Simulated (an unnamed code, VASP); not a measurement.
# One calculation of SiMo3, two programs

```xyz
8
Lattice="4.9054 0.0000 0.0000 0.0000 4.9054 0.0000 0.0000 0.0000 4.9054" Properties=species:S:1:pos:R:3 pbc="T T T"
Si    0.0000    0.0000    0.0000
Si    2.4527    2.4527    2.4527
Mo    1.2264    0.0000    2.4527
Mo    2.4527    3.6791    0.0000
Mo    3.6791    0.0000    2.4527
Mo    2.4527    1.2264    0.0000
Mo    0.0000    2.4527    3.6791
Mo    0.0000    2.4527    1.2264
```

Alike in both runs: functional PBE; k mesh 7 × 7 × 7; occupations fermi-dirac, width 0.1 eV; no spin polarisation.

The unnamed code relaxed the structure, and its values are those at the end. VASP's run is a single point on that final structure, the one shown.

```csv
,VASP,unnamed code
version,VASP 6.6.1,unnamed code
potentials or method,"VASP PAW PBE potentials, release 64 (Si, Mo_sv)",PAW plane waves
plane-wave cutoff (eV),520,420
valence electrons in the cell,92,92
```

The unnamed code gave:

| Quantity | Value |
| --- | --- |
| gap on the k mesh at the Fermi level (eV) | none |
| pressure (GPa) | 0.0 |

Q: Estimate VASP's values.

A: gap on the k mesh at the Fermi level (eV): none; pressure (GPa): 0.5.

A gap of «none» marks a metal or a gap that the smearing closes.

How long it took:

|  | unnamed code | VASP |
| --- | --- | --- |
| wall time | 19 s | not given |
| run on | 2 threads | 1 core |
| processor | Arm Neoverse V2 | Intel Xeon 8259CL |
| launch command | `dft run input.yaml --threads 2 --pin off --max-ram 5632MiB --backend cpu --events-out ev --progress --plain --runs-dir out` | `mpirun -np 1 vasp_std > vasp.out` |

Each time is that of a single run on a shared host, so it is rough. The unnamed code's time covers its whole relaxation, of 5 steps. The unnamed code was a development build. These times show the scale of the cost.
